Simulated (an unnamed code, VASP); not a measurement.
**Sr2TeS: VASP beside the unnamed code**

```
S Te Sr
1.0
     2.29059    1.32247    7.54610
    -2.29059    1.32247    7.54610
     0.00000   -2.64495    7.54610
S Te Sr
1 1 2
Direct
  0.00000 0.00000 0.00000
  0.50000 0.50000 0.50000
  0.25778 0.25778 0.25778
  0.74222 0.74222 0.74222
```

Alike in both runs: task single point; functional r2SCAN; k mesh 6 × 6 × 6; no spin polarisation.

|  | VASP | unnamed code |
| --- | --- | --- |
| version | VASP 6.6.1 | unnamed code |
| potentials or method | VASP PAW PBE potentials, release 64 (S, Te, Sr_sv) | plane waves, PAW |
| plane-wave cutoff (eV) | 520 | 500 |
| occupations | gaussian, width 0.01 eV | fixed |
| valence electrons in the cell | 32 | 42 |

```tsv
	VASP	unnamed code	unnamed code less VASP
gap on the k mesh at the Fermi level (eV)	2.18	2.20	+0.022
pressure (GPa)	-2.1	-2.2	-0.09
rms of the force components (eV/Å)	0.017	0.018	+0.0016
```

VASP's potentials were made for PBE, not for r2SCAN. Atom by atom the forces differ by 0.002 eV/Å (rms over components). VASP's potentials hold 32 valence electrons a cell and the unnamed code's 42, so a difference there can come from the potentials and not from the codes.

Spin-orbit coupling is off throughout.

Cost of the runs:

- unnamed code: 9.7 s of wall time on 2 threads of an Arm Neoverse V1, started by `dft run input.yaml --threads 2 --pin off --max-ram 2764MiB --backend cpu --events-out ev --progress --plain --runs-dir out`.

Each run was timed once on a shared host, so it is rough. A time includes anything else that the run computed. The unnamed code was a development build.
